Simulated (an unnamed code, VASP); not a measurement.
## ScAl4 in VASP and in the unnamed code

```xyz
10
Lattice="3.0155 0.0000 0.0000 -1.5078 2.6115 0.0000 0.0000 0.0000 23.1299" Properties=species:S:1:pos:R:3 pbc="T T T"
Sc    0.0000    1.7410   17.3475
Sc    1.5078    0.8705    5.7825
Al    0.0000    1.7410   21.9907
Al    0.0000    1.7410    3.3771
Al    0.0000    1.7410    8.1878
Al    0.0000    1.7410   12.7042
Al    1.5078    0.8705    1.1392
Al    1.5078    0.8705   10.4257
Al    1.5078    0.8705   14.9421
Al    1.5078    0.8705   19.7528
```

Alike in both runs: functional PBE; k mesh 6 × 6 × 1; occupations gaussian, width 0.1 eV; no spin polarisation.

The unnamed code relaxed the structure, and its values are those at the end. VASP's run is a single point on that final structure, the one shown.

```csv
,VASP,unnamed code
version,VASP 6.6.1,unnamed code
potentials or method,"VASP PAW PBE potentials, release 64 (Sc_sv, Al)","scalar-relativistic, plane waves, PAW"
plane-wave cutoff (eV),520,420
valence electrons in the cell,46,46
```

|  | VASP | unnamed code | unnamed code less VASP |
| --- | --- | --- | --- |
| gap on the k mesh at the Fermi level (eV) | none | none | - |
| pressure (GPa) | 0.1 | 0.1 | -0.01 |

A gap of «none» marks a metal or a gap that the smearing closes.

The k mesh is coarse, so the values compare programs but aren't converged.

How long it took:

|  | VASP | unnamed code |
| --- | --- | --- |
| wall time | not given | 16 s |
| run on | 1 core | 1 thread |
| processor | Intel Xeon 6975P-C (Granite Rapids) | Arm Neoverse V2 |
| launch command | `mpirun -np 1 vasp_std > vasp.out` | `dft run input.yaml --threads 1 --pin off --max-ram 2560MiB --backend cpu --events-out ev --progress --plain --runs-dir out` |

Each time is that of a single run on a host shared with other jobs, which can slow it. The unnamed code's time covers its whole relaxation, of 5 steps. The unnamed code was a development build. These times show the scale of the cost.
